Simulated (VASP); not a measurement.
WSe2: single point with PBE+D3(BJ)

The system is WSe2, a slab with vacuum.

```xyz
6
Lattice="3.2855 0.0000 0.0000 -1.6427 2.8453 0.0000 0.0000 0.0000 24.2386" Properties=species:S:1:pos:R:3 pbc="T T T"
Se    0.0000    1.8969    4.5000
Se    0.0000    1.8969    7.8693
Se   -0.2738    2.3711   11.0293
Se   -0.2738    2.3711   14.3986
W     1.6427    0.9484    6.1847
W     1.3690    1.4227   12.7140
```

This cell differs from its parent crystal: layers slid over each other.

```json
{
 "Program": "VASP 6.6.1",
 "Task": "single point",
 "Functional": "PBE",
 "Dispersion": "D3(BJ)",
 "Potentials or basis": "VASP PAW PBE potentials, release 64 (Se, W_sv)",
 "Cutoff": "520 eV",
 "k mesh": "9 × 9 × 1",
 "Occupations": "gaussian, width 0.05 eV",
 "Spin": "no spin polarisation",
 "Dipole correction": "yes",
 "Further INCAR settings": "ALGO = Normal; EDIFF = 1e-07; NBANDS = 35"
}
```

```json
{
 "Largest force": "0.327 eV/Å",
 "Band gap on the k mesh": "1.32 eV (least direct gap 1.62 eV)",
 "Dispersion energy per atom": "-0.398 eV"
}
```

Forces in eV/Å, atoms in the order of the input:
```
Se   0.000  0.002 -0.044
Se   0.063 -0.111 -0.301
Se  -0.065  0.110  0.301
Se   0.002 -0.001  0.044
W    0.014 -0.025 -0.034
W   -0.015  0.025  0.034
```

Levels at points of the mesh, in eV from the valence-band top:
| k point | band 22 | band 23 | band 24 | band 25 | band 26 | band 27 | band 28 | band 29 | band 30 | band 31 |
| --- | --- | --- | --- | --- | --- | --- | --- | --- | --- | --- |
| (0.00, 0.00, 0.00) | -1.35 | -1.33 | -1.33 | -0.79 | 0.00 | 2.72 | 2.76 | 2.84 | 2.85 | 2.93 |

It took 2.5 min on 1 thread of Intel(R) Xeon(R) 6975P-C (Granite Rapids) (shared host), peak memory 0.4 GiB.

Caveat: the cell differs from its parent crystal (layers slid over each other); spin-orbit coupling is left out, which moves the levels of the heavy elements.
